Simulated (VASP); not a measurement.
A run of VASP 6.6.1:

Contents of INCAR:

```
SYSTEM = LiBeS3
ALGO     = Normal         ! electronic algorithm
EDIFF    = 1E-7           ! SCF threshold, eV
ENCUT    = 520            ! plane-wave cutoff, eV
GGA      = PE             ! functional
ISIF     = 2              ! what is computed and relaxed
ISMEAR   = 0              ! smearing method
LASPH    = .TRUE.         ! aspherical terms in the spheres
LCHARG   = .FALSE.        ! write CHGCAR
LREAL    = .FALSE.        ! projectors in reciprocal space
LWAVE    = .FALSE.        ! write WAVECAR
NBANDS   = 20             ! bands
NELM     = 100            ! most SCF steps
PREC     = Accurate       ! precision mode
SIGMA    = 0.1            ! smearing width, eV
```

File KPOINTS:

```
k-points
0
G
  4 4 4
  0 0 0
```

File POSCAR:

```
LiBeS3
1.0
    4.6577287011      0.0000000000      0.0000000000
    0.0000000000      4.6577287011      0.0000000000
    0.0000000000      0.0000000000      4.1744189943
Li Be S
1 1 3
Direct
    0.5000000000      0.5000000000      0.2213852253
    0.0000000000      0.0000000000      1.0117919467
    0.0000000000      0.5000000000      0.1071331497
    0.5000000000      0.0000000000      0.1071331497
    0.0000000000      0.0000000000      0.5173079486
```

Potentials or basis: VASP PAW PBE potentials, release 64 (Li_sv, Be, S).

The run is started by

```bash
$ cat potpaw_PBE.64/Li_sv/POTCAR potpaw_PBE.64/Be/POTCAR potpaw_PBE.64/S/POTCAR > POTCAR
$ mpirun -np 1 vasp_std > vasp.out
```

Hardware: 1 thread of AMD EPYC 9R45 96-Core Processor (Zen 5), on a shared host.

Estimate the wall time of this run.

Run time: 17 s on 1 thread of AMD EPYC 9R45 96-Core Processor (Zen 5), on a shared host, peak memory 0.17 GiB. Counts: scf iterations 17, k points 18.
